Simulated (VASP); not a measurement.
Input of a VASP 6.6.1 run:

POSCAR

```
CdO
1.0
    0.0000000000      2.3452870000      2.3452870000
    2.3452870000      0.0000000000      2.3452870000
    2.3452870000      2.3452870000      0.0000000000
Cd O
1 1
Direct
    0.0000000000      0.0000000000      0.0000000000
    0.5000000000      0.5000000000      0.5000000000
```

The input INCAR.step1:

```
SYSTEM = CdO
PREC = Accurate ; ENCUT = 660
ISMEAR = -1 ; SIGMA = 0.05
LREAL = .False. ; LASPH = .True.
NELM = 120 ; NBANDS = 16
GGA = PE ; ALGO = Normal
EDIFF = 1E-5 ; LWAVE = .True.
LCHARG = .False. ; GGA_COMPAT = .False.
```

File INCAR.step2:

```
SYSTEM = CdO
PREC = Accurate ; ENCUT = 660
EDIFF = 1E-6 ; ISMEAR = -1
SIGMA = 0.05 ; LREAL = .False.
LASPH = .True. ; NELM = 120
ALGO = Normal ; ISIF = 2
LWAVE = .False. ; LCHARG = .False.
METAGGA = R2SCAN ; LMIXTAU = .True.
NBANDS = 16 ; ISTART = 1
GGA_COMPAT = .False.
```

KPOINTS

```
Automatic mesh
0
Gamma
  9 9 9
  0 0 0
```

Potentials or basis: VASP PAW PBE potentials, release 64 (Cd, O).

The run is started by

```bash
$ cat potpaw_PBE.64/Cd/POTCAR potpaw_PBE.64/O/POTCAR > POTCAR
$ cp INCAR.step1 INCAR
$ mpirun -np 1 vasp_std > vasp.out
$ cp INCAR.step2 INCAR
$ mpirun -np 1 vasp_std > vasp.out
```

Q: Estimate the band gap on the k mesh.

A: 0.13 eV (least direct gap 1.46 eV).

Q: Estimate the pressure.

A: 3.1 GPa.

Caveat: the cell stands under pressure; the smearing spreads over this small gap; semilocal functionals underestimate gaps, and a narrow one can read as zero; the PAW data sets were made with another functional, which shifts forces and pressure a little; an odd mesh through Γ misses points on the zone boundary, where band edges can lie.

The r2SCAN single point behind this (2 atoms in its input) needed 66 s (wall time) on one MPI rank of Intel Xeon Platinum 8259CL (Skylake/Cascade Lake). The host was shared with other jobs.
